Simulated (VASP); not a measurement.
InP, 6 atoms in the cell. The structure is cubic, space group F-43m (No. 216). Conventional cell: a = 5.960 Å, b = 5.960 Å, c = 5.960 Å, α = 90.00°, β = 90.00°, γ = 90.00°. In (site symmetry -43m) has 4 P at 2.58 Å within 3.4 Å. P (site symmetry -43m) has 4 In at 2.58 Å within 3.4 Å. 

- Program: VASP 6.6.1
- Task: single point
- Functional: PBE
- Potentials or basis: VASP PAW PBE potentials, release 64 (In_d, P)
- Cutoff: 520 eV
- k mesh: 6 × 6 × 4
- Occupations: gaussian, width 0.05 eV
- Spin: no spin polarisation
- Dipole correction: no
- Further INCAR settings: ALGO = Normal; EDIFF = 1e-06; NBANDS = 36

Potentials or basis: VASP PAW PBE potentials, release 64 (In_d, P).

Launch:

```bash
$ cat potpaw_PBE.64/In_d/POTCAR potpaw_PBE.64/P/POTCAR > POTCAR
$ mpirun -np 1 vasp_std > vasp.out
```

Hardware: 1 thread of Intel Xeon 8259CL (shared host).

Q: How long does it take, and how much memory?

A: Wall time 3.7 min on 1 thread of Intel Xeon 8259CL, with other jobs on the host, peak memory 0.32 GiB. Counts: scf iterations 15, k points 24.
